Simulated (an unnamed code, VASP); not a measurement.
## C in VASP and in the unnamed code

POSCAR

```
C
1.0
    2.7175623112     -0.0543884393     -0.0104516835
   -1.4058829257      2.3552909659     -0.0758219365
   -0.0344816177     -0.3087534819      7.7875134175
C
8
Direct
    0.0073047504     -0.0272441891      0.0984601329
    0.0488015761      0.0105714828      0.5939843833
    0.0081381703      0.0034272674      0.3996484018
   -0.0118800715      0.0474765992      0.9055065891
    0.3450525685      0.6756460386      0.1559310587
    0.6452773949      0.3156530315      0.6506626732
    0.3079004882      0.6406871807      0.3507723830
    0.6494051230      0.3337825889      0.8450343780
```

INCAR.step1

```
ALGO     = Normal         # electronic algorithm
EDIFF    = 1E-4           # SCF threshold, eV
ENCUT    = 520            # plane-wave cutoff, eV
GGA      = PE             # functional
ISMEAR   = 0              # smearing method
LASPH    = True           # aspherical terms in the spheres
LCHARG   = False          # write CHGCAR
LREAL    = False          # projectors in reciprocal space
LWAVE    = True           # write WAVECAR
NBANDS   = 26             # bands
NELM     = 100            # most SCF steps
PREC     = Accurate       # precision mode
SIGMA    = 0.05           # smearing width, eV
```

INCAR.step2

```
ALGO     = Normal         # electronic algorithm
EDIFF    = 1E-6           # SCF threshold, eV
ENCUT    = 520            # plane-wave cutoff, eV
ISIF     = 2              # what is computed and relaxed
ISMEAR   = 0              # smearing method
ISTART   = 1            
LASPH    = True           # aspherical terms in the spheres
LCHARG   = False          # write CHGCAR
LMIXTAU  = True         
LREAL    = False          # projectors in reciprocal space
LWAVE    = False          # write WAVECAR
METAGGA  = R2SCAN         # meta-GGA
NBANDS   = 26             # bands
NELM     = 100            # most SCF steps
PREC     = Accurate       # precision mode
SIGMA    = 0.05           # smearing width, eV
```

The input KPOINTS:

```
k-points
0
Gamma
  12 12 4
```

Input for the unnamed code:

```yaml
crystal:
  lattice:
    - [2.7175623112, -0.0543884393, -0.0104516835]
    - [-1.4058829257, 2.3552909659, -0.0758219365]
    - [-0.0344816177, -0.3087534819, 7.7875134175]
  atoms:
    - { symbol: C, position: [0.0073047504, -0.0272441891, 0.0984601329] }
    - { symbol: C, position: [0.0488015761, 0.0105714828, 0.5939843833] }
    - { symbol: C, position: [0.0081381703, 0.0034272674, 0.3996484018] }
    - { symbol: C, position: [-0.0118800715, 0.0474765992, 0.9055065891] }
    - { symbol: C, position: [0.3450525685, 0.6756460386, 0.1559310587] }
    - { symbol: C, position: [0.6452773949, 0.3156530315, 0.6506626732] }
    - { symbol: C, position: [0.3079004882, 0.6406871807, 0.350772383] }
    - { symbol: C, position: [0.649405123, 0.3337825889, 0.845034378] }
basis:
  ecutwfc: 500
kpoints:
  mp_grid: { grid: [12, 12, 4] }
hamiltonian:
  xc: r2scan
scf:
  occupations: { method: gaussian, width: 0.05 }
output:
  forces: true
  stress: true
  eigenvalues: true
```

Change from the starting cell: all atoms moved at random (sigma 0.06 Å a component), cell strained at random (sigma 0.05).

Alike in both runs: task single point; functional r2SCAN; k mesh 12 × 12 × 4; occupations gaussian, width 0.05 eV; no spin polarisation.

|  | VASP | unnamed code |
| --- | --- | --- |
| version | VASP 6.6.1 | unnamed code |
| potentials or method | VASP PAW PBE potentials, release 64 (C) | scalar-relativistic, plane waves, PAW |
| plane-wave cutoff (eV) | 520 | 500 |
| valence electrons in the cell | 32 | 32 |

VASP gave:

* gap on the k mesh at the Fermi level (eV): 0.52
* least direct gap on the mesh (eV): 1.56
* pressure (GPa): -21.1
* traceless stress, the component that is largest in VASP (GPa): 91.96
* rms of the force components (eV/Å): 2.465

Problem. Estimate the unnamed code's values.

Solution. gap on the k mesh at the Fermi level (eV): 0.54; least direct gap on the mesh (eV): 1.58; pressure (GPa): -21.9; traceless stress, the component that is largest in VASP (GPa): 91.71; rms of the force components (eV/Å): 2.466.

VASP's potentials were made for PBE, not for r2SCAN. Atom by atom the forces differ by 0.025 eV/Å (rms over components).

How long it took:

- unnamed code: 9.9 s of wall time on 2 threads of an AMD EPYC 9R45 (Zen 5), started by `dft run input.yaml --threads 2 --pin off --max-ram 5120MiB --backend cpu --events-out ev --progress --plain --runs-dir out`.

Each run was timed once on a shared host, so it is rough. A time includes anything else that the run computed. The unnamed code was a development build.
